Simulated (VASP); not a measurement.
# Mg (Fm-3m) in VASP: further runs, part 2 of 2

VASP 6.6.1.

**3. Elastic constants, BLYP**

INCAR reads:

```
PREC = Accurate ; ENCUT = 600
EDIFF = 1E-8 ; ISMEAR = -1
SIGMA = 0.1 ; LREAL = F
LASPH = T ; NELM = 120
ALGO = Normal ; ISIF = 3
LWAVE = F ; LCHARG = T
GGA = B5 ; ALDAX = 1.0
AGGAX = 1.0 ; AGGAC = 1.0
ALDAC = 0.0 ; NBANDS = 7
IBRION = 6 ; NFREE = 2
POTIM = 0.015 ; NSW = 1
GGA_COMPAT = F
```

KPOINTS reads:

```
regular mesh
0
Gamma
  9 9 9
```

POSCAR reads:

```
Mg
1.0
    0.0000000000      2.2442560000      2.2442560000
    2.2442560000      0.0000000000      2.2442560000
    2.2442560000      2.2442560000      0.0000000000
Mg
1
Direct
    0.0000000000      0.0000000000      0.0000000000
```

Potentials or basis: VASP PAW PBE potentials, release 64 (Mg).

Run with:

```console
$ cat potpaw_PBE.64/Mg/POTCAR > POTCAR
$ mpirun -np 1 vasp_std > vasp.out
```

OUTCAR:

```text
PREC = Accurate
   ENCUT = 600
   EDIFF = 1E-8
   ISMEAR = -1
   LREAL = F
   LASPH = T
   NELM = 120
   ISIF = 3
   GGA = B5
   IBRION = 6
   NFREE = 2
   POTIM = 0.015
   NSW = 1

 ion  position               nearest neighbor table
   1  0.000  0.000  0.000-

  LATTYP: Found a face centered cubic cell.
 ALAT       =     4.4885120000

[... 671 lines left out ...]
      0.000000  0.000000  0.000000     0.750491   -0.660880    0.000000

   2 f/i=    0.000000 THz     0.000000 2PiTHz    0.000000 cm-1     0.000000 meV
             X         Y         Z           dx          dy          dz
      0.000000  0.000000  0.000000    -0.660880   -0.750491    0.000000

   3 f/i=    0.000000 THz     0.000000 2PiTHz    0.000000 cm-1     0.000000 meV
             X         Y         Z           dx          dy          dz
      0.000000  0.000000  0.000000     0.000000    0.000000    1.000000

--------------------------------------------------------------------------------------------------------

 ELASTIC MODULI CONTR FROM IONIC RELAXATION (kBar)
 Direction    XX          YY          ZZ          XY          YZ          ZX
 --------------------------------------------------------------------------------
 XX           0.0000      0.0000      0.0000      0.0000      0.0000      0.0000
 YY           0.0000      0.0000      0.0000      0.0000      0.0000      0.0000
 ZZ           0.0000      0.0000      0.0000      0.0000      0.0000      0.0000
 XY           0.0000      0.0000      0.0000      0.0000      0.0000      0.0000
 YZ           0.0000      0.0000      0.0000      0.0000      0.0000      0.0000
 ZX           0.0000      0.0000      0.0000      0.0000      0.0000      0.0000
 --------------------------------------------------------------------------------

 TOTAL ELASTIC MODULI (kBar)
 Direction    XX          YY          ZZ          XY          YZ          ZX
 --------------------------------------------------------------------------------
 XX         453.1115    300.2093    300.2093      0.0000     -0.0000     -0.0000
 YY         300.2093    453.1115    300.2093     -0.0000      0.0000      0.0000
 ZZ         300.2093    300.2093    453.1115      0.0000     -0.0000      0.0000
 XY           0.0000     -0.0000      0.0000    231.8685      0.0000      0.0000
 YZ          -0.0000      0.0000     -0.0000      0.0000    231.8685      0.0000
 ZX          -0.0000      0.0000      0.0000      0.0000      0.0000    231.8685
 --------------------------------------------------------------------------------
```

OSZICAR:

```text
N       E                     dE             d eps       ncg     rms          rms(c)
DAV:   1     0.215687087206E+00    0.21569E+00   -0.91711E+02   504   0.232E+02
DAV:   2    -0.719278571037E+00   -0.93497E+00   -0.91916E+00   616   0.131E+01
DAV:   3    -0.723433419265E+00   -0.41548E-02   -0.41544E-02   686   0.103E+00
[... 136 lines left out ...]
DAV:   2    -0.731134887128E+00   -0.42532E-04   -0.80870E-05   735   0.522E-02    0.181E-02
DAV:   3    -0.731155005076E+00   -0.20118E-04   -0.48834E-05   602   0.326E-02    0.997E-04
DAV:   4    -0.731155150781E+00   -0.14570E-06   -0.14538E-07   658   0.198E-03    0.191E-04
DAV:   5    -0.731155189740E+00   -0.38959E-07   -0.41622E-09   686   0.278E-04    0.169E-05
DAV:   6    -0.731155191185E+00   -0.14442E-08   -0.76016E-11   406   0.465E-05
  15 F= -.73115519E+00 E0= -.72403692E+00  d E =-.142365E-01
```

Run time: 5.3 min. Hardware: 1 thread of Intel Xeon Platinum 8259CL at 2.50GHz (Skylake/Cascade Lake), shared host; peak memory 0.22 GiB.

What came out:

```
Elastic constants C11, C12, C44 : 47, 32, 23 GPa
Voigt bulk modulus              : 37 GPa
```

Elastic tensor in Voigt notation (GPa, in the Cartesian axes of the cell as first typed):
```
47 32 32  0  0  0
32 47 32  0  0  0
32 32 47  0  0  0
 0  0  0 23  0  0
 0  0  0  0 23  0
 0  0  0  0  0 23
```

Clamped-ion elastic tensor (GPa):
```
47 32 32  0  0  0
32 47 32  0  0  0
32 32 47  0  0  0
 0  0  0 23  0  0
 0  0  0  0 23  0
 0  0  0  0  0 23
```

Pressure term: the cell is under a pressure of 1.5 GPa, the mean of the first three numbers on OUTCAR's first "in kB" line. VASP's IBRION = 6 tables leave the pressure out of the nine constants of the upper-left block (C11, C12, …, C33). This is a convention, and it matters only for a stressed cell: the moduli and the test of stability need the slopes of stress against strain, which include it. So 1.5 GPa was added to those nine, and the others, such as C44, are unchanged. That makes C11 47 GPa in place of 45, and the Voigt bulk modulus 37 GPa in place of 35. The table in the OUTCAR excerpt is as VASP printed it.

Caveat: the cell is under stress, which shifts elastic constants; the PAW data sets were made with another functional, which shifts forces and pressure a little.

**4. Band structure, AM05**

INCAR reads:

```
SYSTEM = Mg
GGA      = AM             ! functional
ISMEAR   = 1              ! smearing method
SIGMA    = 0.05           ! smearing width, eV
LWAVE    = .FALSE.        ! write WAVECAR
LCHARG   = .FALSE.        ! write CHGCAR
NBANDS   = 12             ! bands
PREC     = Accurate       ! precision mode
LASPH    = .TRUE.         ! aspherical terms in the spheres
LREAL    = .FALSE.        ! projectors in reciprocal space
ALGO     = Normal         ! electronic algorithm
EDIFF    = 1E-7           ! SCF threshold, eV
NELM     = 120            ! most SCF steps
GGA_COMPAT= .FALSE.      
ENCUT    = 500            ! plane-wave cutoff, eV
```

KPOINTS reads:

```
Automatic mesh
0
Gamma
  24 24 24
  0 0 0
```

KPOINTS_OPT reads:

```
path GXWKGLUWLK,UX
12
line-mode
reciprocal
 0.0000000000  0.0000000000  0.0000000000  G
 0.5000000000  0.0000000000  0.5000000000  X

 0.5000000000  0.0000000000  0.5000000000  X
 0.5000000000  0.2500000000  0.7500000000  W

 0.5000000000  0.2500000000  0.7500000000  W
 0.3750000000  0.3750000000  0.7500000000  K

 0.3750000000  0.3750000000  0.7500000000  K
 0.0000000000  0.0000000000  0.0000000000  G

 0.0000000000  0.0000000000  0.0000000000  G
 0.5000000000  0.5000000000  0.5000000000  L

 0.5000000000  0.5000000000  0.5000000000  L
 0.6250000000  0.2500000000  0.6250000000  U

 0.6250000000  0.2500000000  0.6250000000  U
 0.5000000000  0.2500000000  0.7500000000  W

 0.5000000000  0.2500000000  0.7500000000  W
 0.5000000000  0.5000000000  0.5000000000  L

 0.5000000000  0.5000000000  0.5000000000  L
 0.3750000000  0.3750000000  0.7500000000  K

 0.6250000000  0.2500000000  0.6250000000  U
 0.5000000000  0.0000000000  0.5000000000  X
```

POSCAR is that of step 3.

Run with:

```console
$ cat potpaw_PBE.64/Mg/POTCAR > POTCAR
$ mpirun -np 1 vasp_std > vasp.out
```

Wall time 24 s (1 thread of Intel Xeon 6975P-C (Granite Rapids), shared host); peak memory 0.26 GiB.

It converged, with:

```
Free energy             : -1.6201 eV
Pressure                : 0.2 GPa
Band gap along the path : zero within the smearing
```

Levels at the corners of the path, in eV from the Fermi level:
| point | band 1 | band 2 | band 3 | band 4 | band 5 | band 6 |
| --- | --- | --- | --- | --- | --- | --- |
| Γ | -6.98 | 12.45 | 12.45 | 12.45 | 14.50 | 14.50 |
| X | -0.22 | 0.80 | 6.12 | 7.04 | 7.04 | 9.99 |
| X | -0.22 | 0.80 | 6.12 | 7.04 | 7.04 | 9.99 |
| W | 1.46 | 1.46 | 1.93 | 3.69 | 15.16 | 15.16 |
| W | 1.46 | 1.46 | 1.93 | 3.69 | 15.16 | 15.16 |
| K | 0.62 | 0.88 | 2.04 | 7.82 | 8.90 | 15.34 |
| K | 0.62 | 0.88 | 2.04 | 7.82 | 8.90 | 15.34 |
| Γ | -6.98 | 12.45 | 12.45 | 12.45 | 14.50 | 14.50 |
| Γ | -6.98 | 12.45 | 12.45 | 12.45 | 14.50 | 14.50 |
| L | -1.75 | -1.25 | 11.33 | 11.33 | 12.28 | 12.28 |
| L | -1.75 | -1.25 | 11.33 | 11.33 | 12.28 | 12.28 |
| U | 0.62 | 0.88 | 2.04 | 7.82 | 8.90 | 15.34 |
| U | 0.62 | 0.88 | 2.04 | 7.82 | 8.90 | 15.34 |
| W | 1.46 | 1.46 | 1.93 | 3.69 | 15.16 | 15.16 |
| W | 1.46 | 1.46 | 1.93 | 3.69 | 15.16 | 15.16 |
| L | -1.75 | -1.25 | 11.33 | 11.33 | 12.28 | 12.28 |
| L | -1.75 | -1.25 | 11.33 | 11.33 | 12.28 | 12.28 |
| K | 0.62 | 0.88 | 2.04 | 7.82 | 8.90 | 15.34 |
| U | 0.62 | 0.88 | 2.04 | 7.82 | 8.90 | 15.34 |
| X | -0.22 | 0.80 | 6.12 | 7.04 | 7.04 | 9.99 |

Caveat: the PAW data sets were made with another functional, which shifts forces and pressure a little.
